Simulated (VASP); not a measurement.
Crystal: Hf2SnTe2.

```
Hf Sn Te
1.0
     8.27579    0.00000    0.00000
     0.00000    8.27579    0.00000
     0.00000    0.00000    3.57111
Hf Sn Te
4 2 4
Cartesian
  2.8845 7.0224 1.7856
  7.0224 5.3913 1.7856
  1.2534 2.8845 1.7856
  5.3913 1.2534 1.7856
  0.0000 0.0000 0.0000
  4.1379 4.1379 0.0000
  2.9781 1.1598 0.0000
  7.1160 2.9781 0.0000
  1.1598 5.2977 0.0000
  5.2977 7.1160 0.0000
```

The cell was generated, and may not be a known phase.

- Program: VASP 6.6.1
- Task: relaxation of cell and atoms
- Functional: PBE
- Potentials or basis: VASP PAW PBE potentials, release 64 (Hf_pv, Sn_d, Te)
- Cutoff: 500 eV
- k mesh: 2 × 2 × 6
- Occupations: gaussian, width 0.1 eV
- Spin: no spin polarisation

At the start: pressure -0.4 GPa; volume 24.46 Å³/atom.

Task: Where does the relaxation end?

Result: Over 10 steps the energy falls by 15.1 meV/atom and the volume is 24.35 Å³/atom (-0.4 %); space group P4/mbm (No. 127, to 0.1 Å) before and after.

The path:
```csv
step,energy change (eV),largest force (eV/Å),pressure (GPa),volume (Å³)
1,0.0000,0.0010,-0.41,244.58
2,-0.1105,0.0951,0.38,242.31
3,-0.1328,0.1246,0.98,240.92
4,-0.1344,0.1232,-0.73,245.93
5,-0.1431,0.1241,0.07,243.52
6,-0.1470,0.0680,-0.12,243.98
7,-0.1474,0.0605,-0.21,244.19
8,-0.1495,0.0601,0.11,243.26
9,-0.1495,0.0600,0.16,243.13
10,-0.1507,0.0158,0.00,243.52
```

Final structure:
```xyz
10
Lattice="8.4111 0.0000 0.0000 0.0000 8.4111 0.0000 0.0000 0.0000 3.4421" Properties=species:S:1:pos:R:3 pbc="T T T"
Hf    2.9178    7.1233    1.7211
Hf    7.1233    5.4933    1.7211
Hf    1.2878    2.9178    1.7211
Hf    5.4933    1.2878    1.7211
Sn    0.0000    8.4111    0.0000
Sn    4.2056    4.2056    0.0000
Te    3.0426    1.1630    0.0000
Te    7.2481    3.0426    0.0000
Te    1.1630    5.3685    0.0000
Te    5.3685    7.2481    3.4421
```

Caveat: the k points lie up to 0.37 Å⁻¹ apart in the final cell, too coarse for converged energies and pressures of a metal.

The PBE cell relaxation behind this (10 atoms in its input) took 32 min of wall time on one MPI rank of virtual AMD Turin. Launch command: `mpirun -np 1 vasp_std > vasp.out`. The host was shared with other jobs, which can slow a run.
